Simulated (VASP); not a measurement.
GaCo4: single point with PBE

Crystal: GaCo4.

```
CELL_PARAMETERS angstrom
0.00000 3.31622 3.31622
3.31622 0.00000 3.31622
3.31622 3.31622 0.00000
ATOMIC_POSITIONS crystal
Ga 0.00000 0.00000 0.00000
Co 0.37511 0.87466 0.37511
Co 0.37511 0.37511 0.37511
Co 0.87466 0.37511 0.37511
Co 0.37511 0.37511 0.87466
```

The cell was generated, and may not be a known phase.

- Program: VASP 6.6.1
- Task: single point
- Functional: PBE
- Potentials or basis: VASP PAW PBE potentials, release 64 (Ga_d, Co)
- Cutoff: 520 eV
- k mesh: 10 × 10 × 10
- Occupations: gaussian, width 0.1 eV
- Spin: collinear spin, ferromagnetic start
- Starting moments: [0.0, 1.91, 1.91, 1.91, 1.91] μB

```
Pressure                                              : -0.4 GPa
Largest force                                         : 0.004 eV/Å
Net moment                                            : 6.45 μB per cell
Site moments                                          : Ga -0.07; Co +1.66 μB
Valence electrons inside the program's atomic spheres : Ga 11.52; Co 8.25
```

Forces on the atoms (eV/Å):
```
Ga   0.000  0.000  0.000
Co  -0.002  0.002 -0.002
Co   0.002  0.002  0.002
Co   0.002 -0.002 -0.002
Co  -0.002 -0.002  0.002
```

Levels at points of the mesh, in eV from the Fermi level:
Spin up:
| k point | band 25 | band 26 | band 27 | band 28 | band 29 | band 30 | band 31 | band 32 |
| --- | --- | --- | --- | --- | --- | --- | --- | --- |
| (0.00, 0.00, 0.00) | -0.15 | -0.15 | 0.80 | 1.29 | 1.29 | 1.29 | 3.05 | 5.64 |
| (0.50, 0.00, 0.00) | -1.45 | -1.45 | -0.15 | 1.11 | 1.60 | 1.60 | 4.05 | 4.40 |
| (0.50, 0.50, 0.00) | -1.52 | -1.48 | -1.47 | -0.28 | 1.08 | 1.08 | 1.85 | 9.19 |
Spin down:
| k point | band 19 | band 20 | band 21 | band 22 | band 23 | band 24 |
| --- | --- | --- | --- | --- | --- | --- |
| (0.00, 0.00, 0.00) | 0.43 | 0.43 | 0.43 | 0.53 | 0.53 | 0.93 |
| (0.50, 0.00, 0.00) | -1.20 | -0.65 | -0.65 | 0.34 | 0.35 | 0.35 |
| (0.50, 0.50, 0.00) | -0.94 | -0.94 | -0.88 | -0.41 | -0.41 | 0.32 |

Run time: 2.6 min on 1 thread of AMD EPYC 9R45 96-Core Processor (Zen 5), with other jobs on the host, peak memory 0.32 GiB.
